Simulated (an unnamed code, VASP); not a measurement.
**Two plane-wave programs on Al3Si2I**

```
Al Si I
1.0
     3.96307    0.00000    0.00000
     0.00000    3.96307    0.00000
     0.00000    0.00000    8.06772
Al Si I
3 2 1
Direct
  0.50000 0.00000 0.02412
  0.00000 0.50000 0.02412
  0.50000 0.50000 0.31292
  0.50000 0.50000 0.76285
  0.00000 0.00000 0.23745
  0.00000 0.00000 0.63855
```

Change from the starting cell: species swapped into the Zr2As3S type (P4mm, No. 99).

Alike in both runs: functional PBE; k mesh 3 × 3 × 2; occupations gaussian, width 0.15 eV; no spin polarisation.

The unnamed code relaxed the structure, and its values are those at the end. VASP's run is a single point on that final structure, the one shown.

|  | VASP | unnamed code |
| --- | --- | --- |
| version | VASP 6.6.1 | unnamed code |
| potentials or method | VASP PAW PBE potentials, release 64 (Al, Si, I) | scalar-relativistic, plane waves, PAW |
| plane-wave cutoff (eV) | 500 | 420 |
| valence electrons in the cell | 24 | 34 |

|  | VASP | unnamed code | unnamed code less VASP |
| --- | --- | --- | --- |
| gap on the k mesh at the Fermi level (eV) | none | none | - |
| pressure (GPa) | 0.1 | 0.1 | +0.02 |
| rms of the force components (eV/Å) | 0.011 | 0.010 | -0.0006 |

A gap of «none» marks a metal or a gap that the smearing closes. VASP's potentials hold 24 valence electrons a cell and the unnamed code's 34, so a difference there can come from the potentials and not from the codes.

The k mesh is coarse, so the values compare programs but aren't converged. Neither program's run includes spin-orbit coupling.

Cost of the runs:

|  | unnamed code | VASP |
| --- | --- | --- |
| wall time | 11 s | not given |
| run on | 1 thread | 1 core |
| processor | Arm Neoverse V2 | Intel Xeon 8259CL |
| launch command | `dft run input.yaml --threads 1 --pin off --max-ram 2560MiB --backend cpu --events-out ev --progress --plain --runs-dir out` | `mpirun -np 1 vasp_std > vasp.out` |

Each time is that of a single run on a shared host, so it is rough. The unnamed code's time covers its whole relaxation, of 6 steps. The unnamed code was a development build. These times show the scale of the cost.
